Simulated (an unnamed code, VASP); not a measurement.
**Rh in VASP and in the unnamed code**

```xyz
4
Lattice="2.3651 0.0000 0.0000 -1.1825 2.3856 0.0000 0.0000 0.0000 9.3022" Properties=species:S:1:pos:R:3 pbc="T T T"
Rh    0.0000    0.0000    0.0000
Rh    0.0000    1.5904    2.3255
Rh    0.0000    0.0000    4.6511
Rh    1.1825    0.7952    6.9766
```

Change from the starting cell: strain +e along x and -e along y -0.0733, strain +e along z and -e/2 along x and y +0.0733.

Alike in both runs: task single point; functional LDA; k mesh 18 × 18 × 6; occupations gaussian, width 0.15 eV; no spin polarisation.

|  | VASP | unnamed code |
| --- | --- | --- |
| version | VASP 6.6.1 | unnamed code |
| potentials or method | VASP PAW LDA potentials, release 64 (Rh_pv), cutoff 520 eV | scalar-relativistic, plane waves, PAW |
| valence electrons in the cell | 60 | 68 |

```tsv
	VASP	unnamed code	unnamed code less VASP
gap on the k mesh at the Fermi level (eV)	none	none	-
pressure (GPa)	17.0	16.0	-1.00
traceless stress, the component that is largest in VASP (GPa)	57.36	57.01	-0.352
rms of the force components (eV/Å)	0.094	0.091	-0.0024
```

LDA's correlation is that of Perdew and Zunger in VASP and of Perdew and Wang (1992) in the unnamed code. Atom by atom the forces differ by 0.002 eV/Å (rms over components). A gap of «none» marks a metal or a gap that the smearing closes. VASP's potentials hold 60 valence electrons a cell and the unnamed code's 68, so a difference there can come from the potentials and not from the codes.

How long it took:

- unnamed code: 38 s of wall time on 2 threads of an Arm Neoverse N1, started by `dft run input.yaml --threads 2 --pin off --max-ram 4096MiB --backend cpu --events-out ev --progress --plain --runs-dir out`.

Each run was timed once on a shared host, so it is rough. A time includes anything else that the run computed. The unnamed code was a development build.
